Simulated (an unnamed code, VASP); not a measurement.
**One calculation of CuAu, two programs**

```xyz
2
Lattice="2.8107 0.0000 0.0000 0.0000 2.8107 0.0000 0.0000 0.0000 3.6850" Properties=species:S:1:pos:R:3 pbc="T T T"
Cu    1.4054    1.4054    1.8425
Au    0.0000    0.0000    0.0000
```

Alike in both runs: task single point; functional LDA; k mesh 10 × 10 × 8; occupations fermi-dirac, width 0.0272 eV; no spin polarisation.

|  | VASP | unnamed code |
| --- | --- | --- |
| version | VASP 6.6.1 | unnamed code |
| potentials or method | VASP PAW LDA potentials, release 64 (Cu, Au), cutoff 600 eV | all-electron LAPW, scalar-relativistic |

```tsv
	VASP	unnamed code	unnamed code less VASP
pressure (GPa)	-8.3	-8.9	-0.58
traceless stress, the component that is largest in VASP (GPa)	-1.02	-1.00	+0.021
```

LDA's correlation is that of Perdew and Zunger in VASP and of Perdew and Wang (1992) in the unnamed code. The unnamed code ran all-electron here, and VASP with PAW potentials. The unnamed code's warnings: optics on partly filled bands.

Neither program's run includes spin-orbit coupling.

Cost of the runs:

|  | VASP | unnamed code |
| --- | --- | --- |
| wall time | not given | 178 s |
| run on | 1 core | 1 thread |
| processor | Intel Xeon 8259CL | Intel Xeon Platinum 8488C (Sapphire Rapids) |
| launch command | `mpirun -np 1 vasp_std > vasp.out` | `dft run input.yaml --threads 1 --pin off --max-ram 3072MiB --backend cpu --events-out ev --progress --plain --runs-dir out` |

Each time is that of a single run on a shared host, so it is rough. A time includes anything else that the run computed. The unnamed code was a development build. These times show the scale of the cost.
